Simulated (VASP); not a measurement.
Input of a VASP 6.6.1 run:

The input INCAR:

```
PREC = Accurate ; ENCUT = 500
EDIFF = 1E-7 ; ISMEAR = 0
SIGMA = 0.02 ; LREAL = False
LASPH = True ; NELM = 120
ALGO = Normal ; ISIF = 3
LWAVE = False ; LCHARG = False
GGA = CA ; IBRION = 2
NSW = 100 ; EDIFFG = -0.002
GGA_COMPAT = False ; NELMIN = 4
```

Contents of KPOINTS:

```
Automatic mesh
0
Gamma
  12 12 12
```

Contents of POSCAR:

```
Si
1.0
    0.0000000000      2.7009244574      2.7009244574
    2.7009244574      0.0000000000      2.7009244574
    2.7009244574      2.7009244574      0.0000000000
Si
2
Direct
    0.0000000000      0.0000000000      0.0000000000
    0.2500000000      0.2500000000      0.2500000000
```

Potentials or basis: VASP PAW LDA potentials, release 64 (Si).

Launch:

```console
$ cat potpaw_LDA.64/Si/POTCAR > POTCAR
$ mpirun -np 1 vasp_std > vasp.out
```

(1) Predict the band gap on the k mesh.

(2) What does it give for the space group after relaxing (to 0.1 Å)?

(3) Estimate the relaxed cell.

(4) Estimate the relaxed volume.

## Answers

(1) 0.44 eV (least direct gap 2.53 eV).

(2) Fd-3m (No. 227).

(3) a = 3.820 Å, b = 3.820 Å, c = 3.820 Å, α = 60.00°, β = 60.00°, γ = 60.00°.

(4) 19.71 Å³/atom.

Time and hardware: the LDA cell relaxation behind this (2 atoms in its input) needed 30 s of wall time on one MPI rank of Intel Xeon (Emerald Rapids). The host was shared with other jobs.
